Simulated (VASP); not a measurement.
Mn: electric field gradients with PBE

Mn:

```
Mn
1.0
    -1.42112    1.42112    1.42112
     1.42112   -1.42112    1.42112
     1.42112    1.42112   -1.42112
Mn
1
Cartesian
  0.0000 0.0000 0.0000
```

This isn't the form of Mn at room conditions, which is a 58-atom cubic cell.

```json
{"Program": "VASP 6.6.1", "Task": "electric field gradients", "Functional": "PBE", "Potentials or basis": "VASP PAW PBE potentials, release 64 (Mn_pv)", "Cutoff": "520 eV", "k mesh": "20 × 20 × 20", "Occupations": "fermi-dirac, width 0.03 eV", "Spin": "collinear spin, ferromagnetic start", "Starting moments": "[4.0] μB", "Dipole correction": "no", "Further INCAR settings": "ALGO = Normal; EDIFF = 1e-08; NBANDS = 16"}
```

| Item | Value |
| --- | --- |
| Pressure | -10.7 GPa |
| Band gap on the k mesh | zero (filled and empty bands overlap) |
| Net moment | 0.96 μB per cell |
| Site moments | Mn +0.97 μB |
| Largest electric field gradient by atom | under 0.05 V/Å² on every atom |
| Valence electrons inside the program's atomic spheres | Mn 11.85 |

Levels at points of the mesh, in eV from the Fermi level:
Spin up:
```
           k point  band 3  band 4  band 5  band 6  band 7  band 8  band 9  band 10  band 11  band 12
(0.00, 0.00, 0.00)  -48.36   -8.27   -1.68   -1.68   -1.68   -0.10   -0.10    23.32    23.32    23.32
(0.50, 0.00, 0.00)  -48.36   -4.72   -2.97   -0.06    0.16    0.65    1.47     8.45    17.55    20.55
(0.50, 0.50, 0.50)  -48.79   -4.61   -4.61    1.15    1.15    1.15   10.11    10.11    10.11    16.33
```
Spin down:
```tsv
k point	band 3	band 4	band 5	band 6	band 7	band 8	band 9	band 10
(0.00, 0.00, 0.00)	-47.26	-8.14	-0.88	-0.88	-0.88	1.12	1.12	23.27
(0.50, 0.00, 0.00)	-47.26	-4.17	-2.26	0.75	1.04	1.40	2.40	9.06
(0.50, 0.50, 0.50)	-47.70	-3.81	-3.81	2.06	2.06	2.06	10.27	10.27
```

It took 40 s on 1 thread of Intel(R) Xeon(R) 6975P-C (Granite Rapids), on a shared host, peak memory 0.18 GiB.

Caveat: the cell stands under tension.
